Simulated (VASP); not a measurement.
# I in VASP: a series of runs

I is run at these levels: PBEsol; tasks: single point.

Everything below comes from runs of VASP 6.6.1. Logs are shortened: lines on timing, memory, paths and dates and some standing lists are left out, and cuts for length are marked.

## 1. The cell of the first run

The structure is orthorhombic, space group Immm (No. 71). The conventional cell has a = 2.933 Å, b = 3.008 Å, c = 5.060 Å, α = 90.00°, β = 90.00°, γ = 90.00°. I (site symmetry mmm) has 12 I at 2.93 to 3.29 Å within 3.9 Å.

## 2. Single point, PBEsol

Input file INCAR:

```
SYSTEM = I
PREC = Accurate ; ENCUT = 500
EDIFF = 1E-6 ; ISMEAR = 0
SIGMA = 0.1 ; LREAL = .False.
LASPH = .True. ; NELM = 120
ALGO = Normal ; ISIF = 2
LWAVE = .False. ; LCHARG = .True.
GGA = PS ; LELF = .True.
LVHAR = .True. ; NBANDS = 10
GGA_COMPAT = .False.
```

Input file KPOINTS:

```
Automatic mesh
0
Gamma
  10 10 10
  0 0 0
```

Input file POSCAR:

```
I
1.0
   -1.4666300411      1.5041850619      2.5299059417
    1.4666300411     -1.5041850619      2.5299059417
    1.4666300411      1.5041850619     -2.5299059417
I
1
Direct
    0.0000000000      0.0000000000      0.0000000000
```

Potentials or basis: VASP PAW PBE potentials, release 64 (I).

The run is started by

```
$ cat potpaw_PBE.64/I/POTCAR > POTCAR
$ mpirun -np 1 vasp_std > vasp.out
```

OUTCAR:

```text
SYSTEM = I
   PREC = Accurate
   ENCUT = 500
   EDIFF = 1E-6
   ISMEAR = 0
   LREAL = .False.
   LASPH = .True.
   NELM = 120
   ISIF = 2
   GGA = PS

 ion  position               nearest neighbor table
   1  0.000  0.000  0.000-

  LATTYP: Found a body centered orthorhombic cell.
 ALAT       =     2.9332600822
 B/A-ratio  =     1.0256063354
 C/A-ratio  =     1.7249789455

  Lattice vectors:

 A1 = (  -1.4666300411,   1.5041850619,   2.5299059417)
 A2 = (   1.4666300411,  -1.5041850619,   2.5299059417)
 A3 = (   1.4666300411,   1.5041850619,  -2.5299059417)

Analysis of symmetry for initial positions (statically):
=====================================================================
 Subroutine PRICEL returns:
 Original cell was already a primitive cell.

 Routine SETGRP: Setting up the symmetry group for a
 body centered orthorhombic supercell.

 Subroutine GETGRP returns: Found  8 space group operations
 (whereof  8 operations were pure point group operations)
 out of a pool of  8 trial point group operations.

The static configuration has the point symmetry D_2h.

Analysis of symmetry for dynamics (positions and initial velocities):
=====================================================================
 Subroutine PRICEL returns:
 Original cell was already a primitive cell.

 Routine SETGRP: Setting up the symmetry group for a
 body centered orthorhombic supercell.

 Subroutine GETGRP returns: Found  8 space group operations
 (whereof  8 operations were pure point group operations)
 out of a pool of  8 trial point group operations.

The dynamic configuration has the point symmetry D_2h.

 Subroutine INISYM returns: Found  8 space group operations
 (whereof  8 operations are pure point group operations),
 and found     1 'primitive' translations

----------------------------------------------------------------------------------------

                                     Primitive cell

  volume of cell :      22.3247

  direct lattice vectors                    reciprocal lattice vectors
    -1.466630041  1.504185062  2.529905942     0.000000000  0.332405907  0.197635806
     1.466630041 -1.504185062  2.529905942     0.340917604  0.000000000  0.197635806
     1.466630041  1.504185062 -2.529905942     0.340917604  0.332405907  0.000000000

  length of vectors
     3.288464756  3.288464756  3.288464756     0.386721604  0.394061829  0.476149661

  position of ions in fractional coordinates (direct lattice)
     0.000000000  0.000000000  0.000000000

  ion indices of the primitive-cell ions
   primitive index   ion index
                 1           1

----------------------------------------------------------------------------------------

 KPOINTS: Automatic mesh

Automatic generation of k-mesh.
 Grid dimensions read from file:
 generate k-points for:   10   10   10

 Generating k-lattice:

  Cartesian coordinates                     Fractional coordinates (reciprocal lattice)
     0.000000000  0.033240591  0.019763581     0.100000000  0.000000000  0.000000000
     0.034091760  0.000000000  0.019763581     0.000000000  0.100000000  0.000000000
     0.034091760  0.033240591  0.000000000     0.000000000  0.000000000  0.100000000

  Length of vectors
     0.038672160  0.039406183  0.047614966

  Shift w.r.t. Gamma in fractional coordinates (k-lattice)
     0.000000000  0.000000000  0.000000000

 Subroutine IBZKPT returns following result:
 ===========================================

 Found    171 irreducible k-points:

 Following reciprocal coordinates:
            Coordinates               Weight
  0.000000  0.000000  0.000000      1.000000
  0.100000  0.000000 -0.000000      4.000000
  0.200000  0.000000 -0.000000      4.000000
  0.300000  0.000000 -0.000000      4.000000
  0.400000  0.000000 -0.000000      4.000000
  0.500000  0.000000 -0.000000      2.000000
[... 16 lines left out ...]
 -0.400000  0.200000  0.000000      8.000000
 -0.300000  0.200000  0.000000      8.000000
 [... further k-points ...]
   k-points           NKPTS =    171   k-points in BZ     NKDIM =    171   number of bands    NBANDS=     10
   number of dos      NEDOS =    301   number of ions     NIONS =      1
   total plane-waves  NPLWV =  13824
   dimension x,y,z NGX =    24 NGY =   24 NGZ =   24
   dimension x,y,z NGXF=    48 NGYF=   48 NGZF=   48
   ions per type =               1
   NGX,Y,Z   is equivalent  to a cutoff of  12.13, 12.13, 12.13 a.u.
   NGXF,Y,Z  is equivalent  to a cutoff of  24.27, 24.27, 24.27 a.u.
 SYSTEM =  I
   PREC   = accura    normal or accurate (medium, high low for compatibility)
   ISTART =      0    job   : 0-new  1-cont  2-samecut
   ICHARG =      2    charge: 1-file 2-atom 10-const
   ISPIN  =      1    spin polarized calculation?
   LNONCOLLINEAR =      F non collinear calculations
   LSORBIT =      F    spin-orbit coupling
   LASPH  =      T    aspherical Exc in radial PAW
   ENCUT  =  500.0 eV  36.75 Ry    6.06 a.u.   6.00  6.00  6.00*2*pi/ulx,y,z
   NELM   =    120;   NELMIN=  2; NELMDL= -5     # of ELM steps
   EDIFF  = 0.1E-05   stopping-criterion for ELM
   LREAL  =      F    real-space projection
   EDIFFG = 0.1E-04   stopping-criterion for IOM
   NSW    =      0    number of steps for IOM
   IBRION =     -1    ionic relax: 0-MD 1-quasi-New 2-CG
   NFREE  =      0    steps in history (QN), initial steepest desc. (CG)
   ISIF   =      2    stress and relaxation
   ISYM   =      2    0-nonsym 1-usesym 2-fastsym
   POTIM  = 0.5000    time-step for ionic-motion
   TEBEG  =    0.0;   TEEND  =   0.0 temperature during run
   PSTRESS=    0.0 pullay stress
   NELECT =       7.0000    total number of electrons
   NUPDOWN=      -1.0000    fix difference up-down
   EMIN   =  10.00;   EMAX   =-10.00  energy-range for DOS
   EFERMI =   0.00;   METHOD = LEGACY
   ISMEAR =     0;   SIGMA  =   0.10  broadening in eV -4-tet -1-fermi 0-gaus
   EFERMI_NEDOS =   21; number of points for ismear=-14 and -15
   IALGO  =     38    algorithm
   IMIX   =      4    mixing-type and parameters
     AMIX     =   0.40;   BMIX     =  1.00
     AMIX_MAG =   1.60;   BMIX_MAG =  1.00
  volume/ion in A,a.u.               =      22.32       150.65
  Fermi-wavevector in a.u.,A,eV,Ry     =   1.112189  2.101733 16.829936  1.236965
  Thomas-Fermi vector in A             =   2.248761
   LORBIT       =      0    0 simple, 1 ext, 2 COOP (PROOUT), +10 PAW based schemes
   GGA     = PS    functional components
   LHFCALC =     F    Hartree Fock is set to
   AEXX    =    0.0000 exact exchange contribution
   IVDW    =     0    specifies the selected vdW correction
   LEPSILON=     F    determine dielectric tensor
   LRPA    =     F    only Hartree local field effects (RPA)
 non-spin polarized calculation
 Gauss-broadening in eV      SIGMA  =   0.10
  energy-cutoff  :      500.00
  volume of cell :       22.32
 maximum number of plane-waves:       588
   NGX = 11   NGY = 11   NGZ = 11

 number of electron       7.0000000 magnetization

 Free energy of the ion-electron system (eV)
  ---------------------------------------------------
  ext. energy  EPLUGINS =         0.00000000
  ---------------------------------------------------
  free energy    TOTEN  =        -0.80385666 eV

  energy without entropy =       -0.80298899  energy(sigma->0) =       -0.80342282

 E-fermi :  11.4813     XC(G=0): -11.3557

 val. band max:       11.4103370595   @ k =  -0.3000   0.4000   0.2000
 cond. band min:      11.5321087085   @ k =   0.2000   0.2000  -0.0000
 fundamental gap:      0.1217716490
 Fermi energy:        11.4812988454

 k-point     1 :       0.0000    0.0000    0.0000
  band No.  band energies     occupation
      1      -6.0964      2.00000
      2      13.1884      0.00000
      3      13.5610      0.00000
      4      14.2148      0.00000
      5      19.7892      0.00000
      6      21.5510      0.00000
      7      21.6125      0.00000
      8      22.1715      0.00000
      9      22.3081      0.00000
     10      22.9182      0.00000

 k-point     2 :       0.1000    0.0000   -0.0000
  band No.  band energies     occupation
      1      -5.8907      2.00000
      2      11.9309      0.00000
      3      12.8955      0.00000
      4      14.1770      0.00000
      5      19.7800      0.00000
      6      20.3889      0.00000
      7      21.9757      0.00000
      8      22.6343      0.00000
      9      23.0396      0.00000
     10      24.0043      0.00000

 k-point     3 :       0.2000    0.0000   -0.0000
  band No.  band energies     occupation
      1      -5.2854      2.00000
      2       9.0511      2.00000
      3      12.0563      0.00000
      4      14.0988      0.00000
      5      18.3326      0.00000
      6      20.4179      0.00000
      7      23.2133      0.00000
      8      23.3951      0.00000
      9      24.6953      0.00000
     10      25.7278      0.00000

 k-point     4 :       0.3000    0.0000   -0.0000
  band No.  band energies     occupation
      1      -4.3337      2.00000
      2       6.1669      2.00000
      3      11.2404      1.99934
      4      14.0394      0.00000
      5      17.3115      0.00000
      6      20.3649      0.00000
      7      23.2455      0.00000
      8      23.8892      0.00000
      9      25.3236      0.00000
     10      25.9680      0.00000
[... 222 lines left out ...]
 k-point    22 :       0.5000    0.2000    0.0000
  band No.  band energies     occupation
      1      -2.0577      2.00000
      2       3.8248      2.00000
      3       9.3989      2.00000
      4      10.3505      2.00000
      5      16.6451      0.00000
      6      19.4037      0.00000
      7      22.3977      0.00000
      8      25.6077      0.00000
      9      28.5548      0.00000
     10      29.1419      0.00000

 k-point    23 :      -0.4000    0.2000    0.0000
  band No.  band energies     occupation
      1      -3.0085      2.00000
      2       5.4935      2.00000
      3      10.0091      2.00000
      4      10.5991      2.00000
      5      16.8582      0.00000
      6      19.0623      0.00000
      7      20.8926      0.00000
      8      26.0919      0.00000
      9      28.1012      0.00000
     10      29.2177      0.00000

 k-point    24 :      -0.3000    0.2000    0.0000
  band No.  band energies     occupation
      1      -4.0549      2.00000
      2       7.9166      2.00000
      3      10.5974      2.00000
      4      11.0343      2.00000
      5      17.2105      0.00000
      6      18.5949      0.00000
      7      21.1662      0.00000
      8      24.9685      0.00000
      9      26.3141      0.00000
     10      29.6601      0.00000

 [... further k-points ...]
[... 5 lines left out ...]
  --------------------------------------------------------------------------------------
  -------------------------------------------------------------------------------------
  Total        4.4473193      4.4580319      4.4543285      0.0000000      0.0000000      0.0000000
  in kB      319.1704502    319.9392603    319.6734822      0.0000000      0.0000000      0.0000000
  external PRESSURE =     319.5943976 kB  Pullay stress =       0.0000000 kB

 VOLUME and BASIS-vectors are now :
 -----------------------------------------------------------------------------
  energy-cutoff  :      500.00
  volume of cell :       22.32
      direct lattice vectors                 reciprocal lattice vectors
    -1.466630041  1.504185062  2.529905942     0.000000000  0.332405907  0.197635806
     1.466630041 -1.504185062  2.529905942     0.340917604  0.000000000  0.197635806
     1.466630041  1.504185062 -2.529905942     0.340917604  0.332405907  0.000000000

 POSITION                                       TOTAL-FORCE (eV/Angst)
 -----------------------------------------------------------------------------------
      0.00000      0.00000      0.00000         0.000000      0.000000      0.000000
 -----------------------------------------------------------------------------------
    total drift:                                0.000000     -0.000000      0.000000

  FREE ENERGIE OF THE ION-ELECTRON SYSTEM (eV)
  ---------------------------------------------------
  free  energy   TOTEN  =        -0.8038566568 eV

  energy  without entropy=       -0.8029889892  energy(sigma->0) =       -0.80342282
```

Wall time 24 s (1 thread of Intel Xeon (Emerald Rapids), shared host); peak memory 0.16 GiB.

What came out:

| Item | Value |
| --- | --- |
| Free energy | -0.8039 eV |
| Pressure | 32.0 GPa |
| Band gap on the k mesh | zero (an odd number of electrons rules out a gap without spin polarisation) |

Caveat: the cell stands under pressure; the PAW data sets were made with another functional, which shifts forces and pressure a little; spin-orbit coupling is left out, which moves the levels of the heavy elements; an odd number of electrons without spin polarisation forces a metal; a magnetic or distorted state may lie lower.

## 3. Single point, PBEsol

This run uses another cell than the first one, of 22.26 Å³/atom.

Input file INCAR:

```
ALGO = Normal ; EDIFF = 1E-6
ENCUT = 500 ; GGA = PS
GGA_COMPAT = False ; ISIF = 2
ISMEAR = -1 ; LASPH = True
LCHARG = False ; LREAL = False
LWAVE = False ; NBANDS = 10
NELM = 120 ; PREC = Accurate
SIGMA = 0.1
```

Input file KPOINTS:

```
k-points
0
Gamma
  20 20 20
```

Input file POSCAR:

```
I
1.0
   -1.4935376350      1.4937220343      2.4943145053
    1.4935376350     -1.4937220343      2.4943145053
    1.4935376350      1.4937220343     -2.4943145053
I
1
Direct
    0.0000000000      0.0000000000      0.0000000000
```

Potentials or basis: VASP PAW PBE potentials, release 64 (I).

The run is started by

```
$ cat potpaw_PBE.64/I/POTCAR > POTCAR
$ mpirun -np 1 vasp_std > vasp.out
```

Wall time 2.3 min (1 thread of Intel Xeon (Emerald Rapids), shared host); peak memory 0.33 GiB.

The run converged. Its results:

```yaml
Free_energy: -0.7774 eV
Pressure: 32.0 GPa
Band_gap_on_the_k_mesh: zero (an odd number of electrons rules out a gap without spin polarisation)
```

Levels at points of the mesh, in eV from the Fermi level:
| k point | band 2 | band 3 | band 4 | band 5 | band 6 | band 7 |
| --- | --- | --- | --- | --- | --- | --- |
| (0.00, 0.00, 0.00) | 1.91 | 2.42 | 2.43 | 8.50 | 10.33 | 10.33 |
| (0.50, 0.00, 0.00) | -8.70 | -0.77 | 2.16 | 5.33 | 9.07 | 10.16 |
| (0.00, 0.50, 0.00) | -8.70 | -0.77 | 2.16 | 5.33 | 9.07 | 10.16 |
| (0.50, 0.50, 0.00) | -7.44 | -3.85 | -2.05 | 2.22 | 3.26 | 16.35 |
| (0.50, 0.50, 0.50) | -8.35 | -0.87 | -0.87 | 4.45 | 4.61 | 20.92 |

Caveat: the cell stands under pressure; the PAW data sets were made with another functional, which shifts forces and pressure a little; spin-orbit coupling is left out, which moves the levels of the heavy elements; an odd number of electrons without spin polarisation forces a metal; a magnetic or distorted state may lie lower.

The gap in the log of VASP goes by the Fermi energy; the results here count the filled bands.